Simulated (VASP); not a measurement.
A run of VASP 6.6.1:

File INCAR:

```
  PREC = Accurate
  ENCUT = 400
  EDIFF = 1E-8
  ISMEAR = -1
  SIGMA = 0.02
  LREAL = False
  LASPH = True
  NELM = 120
  ALGO = Normal
  ISIF = 2
  LWAVE = False
  LCHARG = False
  GGA = PE
  LEFG = True
  NBANDS = 15
  GGA_COMPAT = False
```

Contents of KPOINTS:

```
regular mesh
0
Gamma
  6 6 6
```

File POSCAR:

```
KI
1.0
    0.0000000000      3.4728423075      3.6302865000
    3.4728423075      0.0000000000      3.6302865000
    3.4728423075      3.4728423075      0.0000000000
K I
1 1
Direct
    0.0000000000      0.0000000000      0.0000000000
    0.5000000000      0.5000000000      0.5000000000
```

Potentials or basis: VASP PAW PBE potentials, release 64 (K_sv, I).

The run is started by

```sh
$ cat potpaw_PBE.64/K_sv/POTCAR potpaw_PBE.64/I/POTCAR > POTCAR
$ mpirun -np 1 vasp_std > vasp.out
```

Hardware: 1 thread of Intel Xeon 8259CL, on a shared host.

Estimate the wall time of this run.

Run time: 72 s on 1 thread of Intel Xeon 8259CL (shared host), peak memory 0.2 GiB. Counts: scf iterations 18, k points 30.
